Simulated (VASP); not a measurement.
# CoMo (P-6m2) in VASP: single point with LDA

Aim: the single point of CoMo with LDA.

Program: VASP 6.6.1. These are calculated values, not measurements. Logs are shortened: lines on timing, memory, paths and dates and some standing lists are left out, and cuts for length are marked.

## Step 1: The cell of the first run

The structure is hexagonal, space group P-6m2 (No. 187). Conventional cell: a = 2.502 Å, b = 2.502 Å, c = 3.884 Å, α = 90.00°, β = 90.00°, γ = 120.00°. Within 3.2 Å of Co (site symmetry -6m2) lie 6 Mo at 2.42 Å and 6 Co at 2.50 Å. Within 3.2 Å of Mo (site symmetry -6m2) lie 6 Co at 2.42 Å and 6 Mo at 2.50 Å.

## Step 2: Single point, LDA, collinear spin, ferromagnetic start (10.53 Å³/atom)

The input, INCAR:

```
SYSTEM = CoMo
ALGO = Normal
EDIFF = 1E-6
ENCUT = 690
GGA = CA
GGA_COMPAT = .FALSE.
ISIF = 2
ISMEAR = -1
ISPIN = 2
LASPH = .TRUE.
LCHARG = .FALSE.
LMAXMIX = 4
LORBIT = 11
LREAL = .FALSE.
LWAVE = .FALSE.
MAGMOM = 2 0
NBANDS = 26
NELM = 200
PREC = Accurate
SIGMA = 0.05
```

The input, KPOINTS:

```
k-points
0
G
  14 14 8
  0 0 0
```

The input, POSCAR:

```
CoMo
1.0
    2.5017494545      0.0000000000      0.0000000000
   -1.2508747272      2.1665785815      0.0000000000
    0.0000000000      0.0000000000      3.8837269186
Co Mo
1 1
Direct
    0.6666666667      0.3333333333      0.5000000000
    0.3333333333      0.6666666667      0.0000000000
```

Potentials or basis: VASP PAW LDA potentials, release 64 (Co_sv, Mo_sv).

Command:

```console
cat potpaw_LDA.64/Co_sv/POTCAR potpaw_LDA.64/Mo_sv/POTCAR > POTCAR
mpirun -np 1 vasp_std > vasp.out
```

OUTCAR:

```text
SYSTEM = CoMo
   EDIFF = 1E-6
   ENCUT = 690
   GGA = CA
   ISIF = 2
   ISMEAR = -1
   ISPIN = 2
   LASPH = .TRUE.
   LORBIT = 11
   LREAL = .FALSE.
   NELM = 200
   PREC = Accurate

 ion  position               nearest neighbor table
   1  0.667  0.333  0.500-   2 2.42   2 2.42   2 2.42   2 2.42   2 2.42   2 2.42
   2  0.333  0.667  0.000-   1 2.42   1 2.42   1 2.42   1 2.42   1 2.42   1 2.42

  LATTYP: Found a hexagonal cell.
 ALAT       =     2.5017494545
 C/A-ratio  =     1.5524044231

  Lattice vectors:

 A1 = (   2.5017494545,   0.0000000000,   0.0000000000)
 A2 = (  -1.2508747272,   2.1665785815,   0.0000000000)
 A3 = (   0.0000000000,   0.0000000000,   3.8837269186)

Analysis of symmetry for initial positions (statically):
=====================================================================
 Subroutine PRICEL returns:
 Original cell was already a primitive cell.

 Routine SETGRP: Setting up the symmetry group for a
 hexagonal supercell.

 Subroutine GETGRP returns: Found 12 space group operations
 (whereof 12 operations were pure point group operations)
 out of a pool of 24 trial point group operations.

The static configuration has the point symmetry D_3h.

Analysis of symmetry for dynamics (positions and initial velocities):
=====================================================================
 Subroutine PRICEL returns:
 Original cell was already a primitive cell.

 Routine SETGRP: Setting up the symmetry group for a
 hexagonal supercell.

 Subroutine GETGRP returns: Found 12 space group operations
 (whereof 12 operations were pure point group operations)
 out of a pool of 24 trial point group operations.

The dynamic configuration has the point symmetry D_3h.

Analysis of structural, dynamic, and magnetic symmetry:
=====================================================================
 Subroutine PRICEL returns:
 Original cell was already a primitive cell.

 Routine SETGRP: Setting up the symmetry group for a
 hexagonal supercell.

 Subroutine GETGRP returns: Found 12 space group operations
 (whereof 12 operations were pure point group operations)
 out of a pool of 24 trial point group operations.

The overall configuration has the point symmetry D_3h.

 Subroutine INISYM returns: Found 12 space group operations
 (whereof 12 operations are pure point group operations),
 and found     1 'primitive' translations

----------------------------------------------------------------------------------------

                                     Primitive cell

  volume of cell :      21.0507

  direct lattice vectors                    reciprocal lattice vectors
     2.501749455  0.000000000  0.000000000     0.399720283  0.230778613  0.000000000
    -1.250874727  2.166578582  0.000000000     0.000000000  0.461557226  0.000000000
     0.000000000  0.000000000  3.883726919     0.000000000  0.000000000  0.257484633

  length of vectors
     2.501749455  2.501749454  3.883726919     0.461557226  0.461557226  0.257484633

  position of ions in fractional coordinates (direct lattice)
     0.666666667  0.333333333  0.500000000
     0.333333333  0.666666667  0.000000000

  ion indices of the primitive-cell ions
   primitive index   ion index
                 1           1
                 2           2

----------------------------------------------------------------------------------------

 KPOINTS: k-points

Automatic generation of k-mesh.
 Grid dimensions read from file:
 generate k-points for:   14   14    8

 Generating k-lattice:

  Cartesian coordinates                     Fractional coordinates (reciprocal lattice)
     0.028551449  0.016484187  0.000000000     0.071428571  0.000000000  0.000000000
     0.000000000  0.032968373  0.000000000     0.000000000  0.071428571  0.000000000
     0.000000000  0.000000000  0.032185579     0.000000000  0.000000000  0.125000000

  Length of vectors
     0.032968373  0.032968373  0.032185579

  Shift w.r.t. Gamma in fractional coordinates (k-lattice)
     0.000000000  0.000000000  0.000000000

 Subroutine IBZKPT returns following result:
 ===========================================

 Found    120 irreducible k-points:

 Following reciprocal coordinates:
            Coordinates               Weight
  0.000000  0.000000  0.000000      1.000000
  0.071429  0.000000  0.000000      6.000000
  0.142857  0.000000  0.000000      6.000000
  0.214286  0.000000  0.000000      6.000000
  0.285714 -0.000000  0.000000      6.000000
  0.357143  0.000000  0.000000      6.000000
[... 16 lines left out ...]
  0.285714  0.285714  0.000000      6.000000
  0.357143  0.285714  0.000000      6.000000
 [... further k-points ...]
   k-points           NKPTS =    120   k-points in BZ     NKDIM =    120   number of bands    NBANDS=     26
   number of dos      NEDOS =    301   number of ions     NIONS =      2
   total plane-waves  NPLWV =  20736
   dimension x,y,z NGX =    24 NGY =   24 NGZ =   36
   dimension x,y,z NGXF=    48 NGYF=   48 NGZF=   72
   ions per type =               1   1
   NGX,Y,Z   is equivalent  to a cutoff of  15.95, 15.95, 15.41 a.u.
   NGXF,Y,Z  is equivalent  to a cutoff of  31.90, 31.90, 30.82 a.u.
 SYSTEM =  CoMo
   PREC   = accura    normal or accurate (medium, high low for compatibility)
   ISTART =      0    job   : 0-new  1-cont  2-samecut
   ICHARG =      2    charge: 1-file 2-atom 10-const
   ISPIN  =      2    spin polarized calculation?
   LNONCOLLINEAR =      F non collinear calculations
   LSORBIT =      F    spin-orbit coupling
   LASPH  =      T    aspherical Exc in radial PAW
   ENCUT  =  690.0 eV  50.71 Ry    7.12 a.u.   5.36  5.36  8.32*2*pi/ulx,y,z
   NELM   =    200;   NELMIN=  2; NELMDL= -5     # of ELM steps
   EDIFF  = 0.1E-05   stopping-criterion for ELM
   LREAL  =      F    real-space projection
   EDIFFG = 0.1E-04   stopping-criterion for IOM
   NSW    =      0    number of steps for IOM
   IBRION =     -1    ionic relax: 0-MD 1-quasi-New 2-CG
   NFREE  =      0    steps in history (QN), initial steepest desc. (CG)
   ISIF   =      2    stress and relaxation
   ISYM   =      2    0-nonsym 1-usesym 2-fastsym
   POTIM  = 0.5000    time-step for ionic-motion
   TEBEG  =    0.0;   TEEND  =   0.0 temperature during run
   PSTRESS=    0.0 pullay stress
   NELECT =      31.0000    total number of electrons
   NUPDOWN=      -1.0000    fix difference up-down
   EMIN   =  10.00;   EMAX   =-10.00  energy-range for DOS
   EFERMI =   0.00;   METHOD = LEGACY
   ISMEAR =    -1;   SIGMA  =   0.05  broadening in eV -4-tet -1-fermi 0-gaus
   EFERMI_NEDOS =   21; number of points for ismear=-14 and -15
   IALGO  =     38    algorithm
   IMIX   =      4    mixing-type and parameters
     AMIX     =   0.40;   BMIX     =  1.00
     AMIX_MAG =   1.60;   BMIX_MAG =  1.00
  volume/ion in A,a.u.               =      10.53        71.03
  Fermi-wavevector in a.u.,A,eV,Ry     =   1.862543  3.519697 47.199537  3.469068
  Thomas-Fermi vector in A             =   2.910095
   LORBIT       =     11    0 simple, 1 ext, 2 COOP (PROOUT), +10 PAW based schemes
   GGA     = CA    functional components
   LHFCALC =     F    Hartree Fock is set to
   AEXX    =    0.0000 exact exchange contribution
   IVDW    =     0    specifies the selected vdW correction
   LEPSILON=     F    determine dielectric tensor
   LRPA    =     F    only Hartree local field effects (RPA)
 spin polarized calculation
  energy-cutoff  :      690.00
  volume of cell :       21.05
 maximum number of plane-waves:       888
 NGX is ok and might be reduce to    24

 number of electron      31.0000000 magnetization      -0.0012952

 number of electron      31.0000000 magnetization       0.0005413

 Free energy of the ion-electron system (eV)
  ---------------------------------------------------
  ext. energy  EPLUGINS =         0.00000000
  ---------------------------------------------------
  free energy    TOTEN  =       -19.26358890 eV

  energy without entropy =      -19.24530106  energy(sigma->0) =      -19.25444498

 E-fermi :  15.9529     XC(G=0): -15.2797

 val. band max:       15.9483585303   @ k =   0.3571   0.1429   0.3750
 cond. band min:      15.9636162751   @ k =   0.2143   0.0000   0.1250
 fundamental gap:      0.0152577447
 Fermi energy:        15.9529235429

 spin component 1

 k-point     1 :       0.0000    0.0000    0.0000
  band No.  band energies     occupation
      1     -78.1589      1.00000
      2     -44.7414      1.00000
      3     -42.2250      1.00000
      4     -41.8163      1.00000
      5     -41.8163      1.00000
      6     -19.0718      1.00000
[... 18 lines left out ...]
     25      40.5200      0.00000
     26      40.5241      0.00000
[... 644 lines left out ...]
      4     -42.0024      1.00000
      5     -41.9634      1.00000
      6     -19.7496      1.00000
[... 18 lines left out ...]
     25      35.2486      0.00000
     26      35.3243      0.00000

 [... further k-points ...]

 spin component 2

 k-point     1 :       0.0000    0.0000    0.0000
  band No.  band energies     occupation
      1     -78.1583      1.00000
      2     -44.7414      1.00000
      3     -42.2246      1.00000
      4     -41.8155      1.00000
      5     -41.8155      1.00000
      6     -19.0718      1.00000
[... 18 lines left out ...]
     25      40.5210      0.00000
     26      40.5303      0.00000
[... 644 lines left out ...]
      4     -42.0017      1.00000
      5     -41.9627      1.00000
      6     -19.7496      1.00000
[... 18 lines left out ...]
     25      35.2487      0.00000
     26      35.3243      0.00000

 [... further k-points ...]

------------------------ aborting loop because EDIFF is reached ----------------------------------------

  FORCE on cell =-STRESS in cart. coord.  units (eV):
  Direction    XX          YY          ZZ          XY          YZ          ZX
  --------------------------------------------------------------------------------------
  -------------------------------------------------------------------------------------
  Total        8.9304739      8.9304739      9.3037999      0.0000000      0.0000000     -0.0000000
  in kB      679.7013649    679.7013649    708.1153378      0.0000000      0.0000000     -0.0000000
  external PRESSURE =     689.1726892 kB  Pullay stress =       0.0000000 kB

 VOLUME and BASIS-vectors are now :
 -----------------------------------------------------------------------------
  energy-cutoff  :      690.00
  volume of cell :       21.05
      direct lattice vectors                 reciprocal lattice vectors
     2.501749455  0.000000000  0.000000000     0.399720283  0.230778613  0.000000000
    -1.250874727  2.166578582  0.000000000     0.000000000  0.461557226  0.000000000
     0.000000000  0.000000000  3.883726919     0.000000000  0.000000000  0.257484633

 POSITION                                       TOTAL-FORCE (eV/Angst)
 -----------------------------------------------------------------------------------
      1.25087      0.72219      1.94186         0.000000     -0.000000      0.000000
     -0.00000      1.44439      0.00000        -0.000000      0.000000      0.000000
 -----------------------------------------------------------------------------------
    total drift:                               -0.000000      0.000000      0.000000

  FREE ENERGIE OF THE ION-ELECTRON SYSTEM (eV)
  ---------------------------------------------------
  free  energy   TOTEN  =       -19.2635889045 eV

  energy  without entropy=      -19.2453010574  energy(sigma->0) =      -19.25444498

 total charge

# of ion       s       p       d       tot
------------------------------------------
    1        2.291   6.169   6.854  15.314
    2        2.497   6.282   4.510  13.289
--------------------------------------------------
tot          4.788  12.451  11.364  28.603

 magnetization (x)

# of ion       s       p       d       tot
------------------------------------------
    1       -0.000  -0.000   0.000   0.000
    2       -0.000  -0.000  -0.000  -0.000
--------------------------------------------------
tot         -0.000  -0.000   0.000   0.000
```

Run time: 3.8 min. Hardware: 1 thread of AMD EPYC 7R43 (Zen 3), shared host; peak memory 0.23 GiB.

What came out:

* Free energy: -19.2636 eV
* Pressure: 68.9 GPa
* Net moment: 0.00 μB per cell
* Valence electrons inside the program's atomic spheres: Co 15.31; Mo 13.29

Caveat: the cell stands under pressure; the moments typed at the start vanished in this run.
